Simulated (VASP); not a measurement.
Wanted: the native input for a VASP 6.6.1 run.

```yaml
Task: single point
Functional: PBEsol
Potentials_or_basis: VASP PAW PBE potentials, release 64 (Cs_sv, I)
Cutoff: 520 eV
k_mesh: 6 × 6 × 6
Occupations: gaussian, width 0.02 eV
Spin: no spin polarisation
Dipole_correction: no
Further_INCAR_settings: ALGO = Normal; EDIFF = 1e-06; NBANDS = 15
```

The structure of CsI lies in POSCAR:

```
CsI
1.0
    4.6606370190     -0.0737065380     -0.0737065380
   -0.0737065380      4.5113972630     -0.2740020000
   -0.0737065380     -0.2740020000      4.5113972630
Cs I
1 1
Direct
    0.0000000000      0.0154839771     -0.0154839771
    0.5000000000      0.4845160229      0.5154839771
```

This cell differs from its parent crystal: strained and its atoms moved.

One way to write it, as run:

INCAR

```
SYSTEM = CsI
ALGO = Normal ; EDIFF = 1E-6
ENCUT = 520 ; GGA = PS
ISIF = 2 ; ISMEAR = 0
LASPH = .True. ; LCHARG = .False.
LREAL = .False. ; LWAVE = .False.
NBANDS = 15 ; NELM = 100
PREC = Accurate ; SIGMA = 0.02
```

KPOINTS

```
k-points
0
Gamma
  6 6 6
  0 0 0
```

Potentials or basis: VASP PAW PBE potentials, release 64 (Cs_sv, I).

The run is started by

```console
$ cat potpaw_PBE.64/Cs_sv/POTCAR potpaw_PBE.64/I/POTCAR > POTCAR
$ mpirun -np 1 vasp_std > vasp.out
```

It gave:

* Pressure: 0.1 GPa
* Largest force: 0.044 eV/Å
* Band gap on the k mesh: 3.66 eV (least direct gap 3.72 eV)

Caveat: the cell differs from its parent crystal (strained and its atoms moved); the PAW data sets were made with another functional, which shifts forces and pressure a little; spin-orbit coupling is left out, which moves the levels of the heavy elements.

Wall time 81 s on 1 thread of Intel Xeon 8259CL, on a shared host, peak memory 0.27 GiB.
